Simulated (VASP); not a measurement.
MnSb, 4 atoms in the cell. The structure is hexagonal, space group P6_3/mmc (No. 194). The conventional cell has a = 4.098 Å, b = 4.098 Å, c = 5.597 Å, α = 90.00°, β = 90.00°, γ = 120.00°. Within 3.6 Å of Mn (site symmetry -3m) lie 6 Sb at 2.75 Å and 2 Mn at 2.80 Å. Within 3.7 Å of Sb (site symmetry -6m2) lie 6 Mn at 2.75 Å and 6 Sb at 3.66 Å. 

```yaml
Program: VASP 6.6.1
Task: single point
Functional: PBE
Potentials_or_basis: VASP PAW PBE potentials, release 64 (Mn_pv, Sb)
Cutoff: 520 eV
k_mesh: 12 × 12 × 8
Occupations: gaussian, width 0.05 eV
Spin: collinear spin, ferromagnetic start
Starting_moments: "[3.5, 3.5, 0.0, 0.0] μB"
Dipole_correction: no
Further_INCAR_settings: ALGO = Normal; EDIFF = 1e-07; NBANDS = 30
```

Potentials or basis: VASP PAW PBE potentials, release 64 (Mn_pv, Sb).

The run is started by

```sh
$ cat potpaw_PBE.64/Mn_pv/POTCAR potpaw_PBE.64/Sb/POTCAR > POTCAR
$ mpirun -np 1 vasp_std > vasp.out
```

Hardware: 1 thread of Intel(R) Xeon(R) Processor (Emerald Rapids) (shared host).

Task: Estimate the wall time of this run.

Result: Wall time 9.3 min on 1 thread of Intel(R) Xeon(R) Processor (Emerald Rapids), on a shared host, peak memory 0.45 GiB. Counts: scf iterations 19, k points 95.
